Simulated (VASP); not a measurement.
Sm: single point with PBE+U

The system is Sm.

```
CELL_PARAMETERS angstrom
-2.28524 2.28524 2.28524
2.28524 -2.28524 2.28524
2.28524 2.28524 -2.28524
ATOMIC_POSITIONS crystal
Sm 0.00000 0.00000 0.00000
```

This isn't the form of Sm at room conditions, which is rhombohedral.

| Property | Result |
| --- | --- |
| Program | VASP 6.6.1 |
| Task | single point |
| Functional | PBE |
| Potentials or basis | VASP PAW PBE potentials, release 64 (Sm) |
| Cutoff | 600 eV |
| k mesh | 6 × 6 × 6 |
| Occupations | gaussian, width 0.05 eV |
| Spin | collinear spin, ferromagnetic start |
| Starting moments | [6.68] μB |
| Hubbard terms | Sm f U = 6.0 eV |
| Dipole correction | no |
| Further INCAR settings | ALGO = Normal; EDIFF = 1e-06; NBANDS = 18 |

```
Pressure                                              : -1.7 GPa
Net moment                                            : 6.52 μB per cell
Site moments                                          : Sm +5.74 μB
Valence electrons inside the program's atomic spheres : Sm 13.65
```

Levels at points of the mesh, in eV from the Fermi level:
Spin up:
| k point | band 8 | band 9 | band 10 | band 11 | band 12 | band 13 | band 14 | band 15 |
| --- | --- | --- | --- | --- | --- | --- | --- | --- |
| (0.00, 0.00, 0.00) | -2.54 | -2.54 | -0.12 | -0.12 | -0.12 | 1.73 | 1.73 | 1.73 |
| (0.50, 0.00, 0.00) | -2.55 | -1.57 | -0.08 | -0.06 | 0.03 | 0.47 | 0.69 | 3.15 |
| (0.50, 0.50, 0.50) | -2.61 | -0.96 | -0.96 | 0.08 | 0.08 | 0.08 | 4.44 | 4.44 |
Spin down:
| k point | band 2 | band 3 | band 4 | band 5 | band 6 | band 7 | band 8 | band 9 |
| --- | --- | --- | --- | --- | --- | --- | --- | --- |
| (0.00, 0.00, 0.00) | -17.46 | -17.46 | -17.46 | -3.20 | 2.64 | 2.64 | 2.64 | 4.39 |
| (0.50, 0.00, 0.00) | -17.88 | -17.60 | -17.47 | -0.70 | 1.33 | 1.54 | 4.23 | 4.97 |
| (0.50, 0.50, 0.50) | -17.76 | -17.76 | -17.76 | -0.02 | -0.02 | 4.99 | 4.99 | 4.99 |

Eigenvalues of the final occupation matrices:
```tsv
site	spin	trace	eigenvalues
site 1 f	1	5.68	0.59 0.59 0.59 0.98 0.98 0.98 0.98
site 1 f	2	0.00	0.00 0.00 0.00 0.00 0.00 0.00 0.00
```

It took 43 s on 1 thread of Intel(R) Xeon(R) Processor (Emerald Rapids), on a shared host, peak memory 0.22 GiB.

Caveat: the magnetic or orbital state may not be the lowest; spin-orbit coupling is left out, which moves the levels of the heavy elements. The state reached can hang on the start; a lower one may exist.
